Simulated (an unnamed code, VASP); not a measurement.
**One calculation of Ba, two programs**

POSCAR

```
Ba
1.0
    0.0000000000      3.2326700000      3.2326700000
    3.2326700000      0.0000000000      3.2326700000
    3.2326700000      3.2326700000      0.0000000000
Ba
1
Direct
    0.0000000000      0.0000000000      0.0000000000
```

File INCAR.step1:

```
PREC = Accurate ; ENCUT = 520
ISMEAR = -1 ; SIGMA = 0.05
LREAL = F ; LASPH = T
NELM = 60 ; NBANDS = 11
GGA = PE ; ALGO = Normal
EDIFF = 1E-4 ; LWAVE = T
LCHARG = F
```

The input INCAR.step2:

```
PREC = Accurate ; ENCUT = 520
EDIFF = 1E-6 ; ISMEAR = -1
SIGMA = 0.05 ; LREAL = F
LASPH = T ; NELM = 60
ALGO = Normal ; ISIF = 2
LWAVE = F ; LCHARG = F
METAGGA = R2SCAN ; LMIXTAU = T
NBANDS = 11 ; ISTART = 1
```

KPOINTS

```
regular mesh
0
Gamma
  9 9 9
```

Input for the unnamed code:

```yaml
crystal:
  lattice:
    - [0.0, 3.23267, 3.23267]
    - [3.23267, 0.0, 3.23267]
    - [3.23267, 3.23267, 0.0]
  atoms:
    - { symbol: Ba, position: [0.0, 0.0, 0.0] }
basis:
  ecutwfc: 625.861883657724
kpoints:
  mp_grid:
    grid: [9, 9, 9]
hamiltonian:
  xc: r2scan
scf:
  convergence:
    dr2_threshold: 1.0e-10
  occupations:
    method: fermi_dirac
    width: 0.05
output:
  stress: true
```

Alike in both runs: task single point; functional r2SCAN; k mesh 9 × 9 × 9; occupations fermi-dirac, width 0.05 eV; no spin polarisation.

|  | VASP | unnamed code |
| --- | --- | --- |
| version | VASP 6.6.1 | unnamed code |
| potentials or method | VASP PAW PBE potentials, release 64 (Ba_sv), cutoff 520 eV | plane waves, PAW |
| valence electrons in the cell | 10 | 10 |

|  | VASP | unnamed code | unnamed code less VASP |
| --- | --- | --- | --- |
| pressure (GPa) | -0.1 | -0.1 | -0.04 |

VASP's potentials were made for PBE, not for r2SCAN.

Neither program's run includes spin-orbit coupling.

Cost of the runs:

|  | unnamed code | VASP |
| --- | --- | --- |
| wall time | 6.8 s | not given |
| run on | 1 thread | 1 core |
| processor | Arm Neoverse V1 | Intel Xeon Platinum 8488C (Sapphire Rapids) |
| launch command | not recorded | `mpirun -np 1 vasp_std > vasp.out` |

Each time is that of a single run on a shared host, so it is rough. A run may also have computed things that aren't shown. The unnamed code was a development build.
